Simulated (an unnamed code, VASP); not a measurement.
Two plane-wave programs on Ce3HfO8

File INCAR:

```
ALGO = Normal
EDIFF = 1E-6
ENCUT = 520
GGA = PE
ISIF = 2
ISMEAR = 0
LASPH = True
LCHARG = False
LREAL = False
LWAVE = False
NBANDS = 59
NELM = 100
PREC = Accurate
SIGMA = 0.1
```

The input KPOINTS:

```
k-points
0
Gamma
  4 4 2
```

POSCAR

```
Ce3HfO8
1.0
    4.0222290600      0.0000000000      0.0000000000
    0.0000000000      4.0222290600      0.0000000000
    0.0000000000      0.0000000000     11.3765817800
Ce Hf O
3 1 8
Direct
    0.0000000000      0.0000000000      0.7500000000
    0.5000000000      0.5000000000      0.5000000000
    0.0000000000      0.0000000000      0.2500000000
    0.5000000000      0.5000000000      0.0000000000
    0.5000000000      0.0000000000      0.6250000000
    0.0000000000      0.5000000000      0.3750000000
    0.5000000000      0.0000000000      0.1250000000
    0.0000000000      0.5000000000      0.8750000000
    0.5000000000      0.0000000000      0.3750000000
    0.0000000000      0.5000000000      0.1250000000
    0.5000000000      0.0000000000      0.8750000000
    0.0000000000      0.5000000000      0.6250000000
```

Input for the unnamed code:

```yaml
crystal:
  lattice:
    - [4.02222906, 0.0, 0.0]
    - [0.0, 4.02222906, 0.0]
    - [0.0, 0.0, 11.37658178]
  atoms:
    - { symbol: Ce, position: [0.0, 0.0, 0.75] }
    - { symbol: Ce, position: [0.5, 0.5, 0.5] }
    - { symbol: Ce, position: [0.0, 0.0, 0.25] }
    - { symbol: Hf, position: [0.5, 0.5, 0.0] }
    - { symbol: O, position: [0.5, 0.0, 0.625] }
    - { symbol: O, position: [0.0, 0.5, 0.375] }
    - { symbol: O, position: [0.5, 0.0, 0.125] }
    - { symbol: O, position: [0.0, 0.5, 0.875] }
    - { symbol: O, position: [0.5, 0.0, 0.375] }
    - { symbol: O, position: [0.0, 0.5, 0.125] }
    - { symbol: O, position: [0.5, 0.0, 0.875] }
    - { symbol: O, position: [0.0, 0.5, 0.625] }
basis:
  ecutwfc: 420
kpoints:
  mp_grid: { grid: [4, 4, 2] }
hamiltonian:
  xc: pbe
scf:
  occupations: { method: gaussian, width: 0.1 }
  lower_state_search: "off"
output:
  forces: true
  stress: true
  eigenvalues: true
```

Alike in both runs: task single point; functional PBE; k mesh 4 × 4 × 2; occupations gaussian, width 0.1 eV; no spin polarisation.

|  | VASP | unnamed code |
| --- | --- | --- |
| version | VASP 6.6.1 | unnamed code |
| potentials or method | VASP PAW PBE potentials, release 64 (Ce, Hf_pv, O) | scalar-relativistic, plane waves, PAW |
| plane-wave cutoff (eV) | 520 | 420 |
| valence electrons in the cell | 94 | 110 |

VASP gave:

```
gap on the k mesh at the Fermi level (eV)                     : 1.27
least direct gap on the mesh (eV)                             : 1.29
pressure (GPa)                                                : -22.3
traceless stress, the component that is largest in VASP (GPa) : -0.14
rms of the force components (eV/Å)                            : 0.395
```

Question: What did the unnamed code give for the same quantities?

Answer: gap on the k mesh at the Fermi level (eV): 1.28; least direct gap on the mesh (eV): 1.30; pressure (GPa): -21.9; traceless stress, the component that is largest in VASP (GPa): -0.14; rms of the force components (eV/Å): 0.374.

Atom by atom the forces differ by 0.021 eV/Å (rms over components). VASP's potentials hold 94 valence electrons a cell and the unnamed code's 110, so a difference there can come from the potentials and not from the codes.

Spin-orbit coupling is off throughout.

Time and hardware:

- unnamed code: 32 s of wall time on 1 thread of an Intel Xeon at 2.5 GHz (Skylake/Cascade Lake), started by `dft run input.yaml --threads 1 --pin off --max-ram 2560MiB --backend cpu --events-out ev --progress --plain --runs-dir out`.

Each run was timed once on a shared host, so it is rough. A time includes anything else that the run computed. The unnamed code was a development build. These times show the scale of the cost.
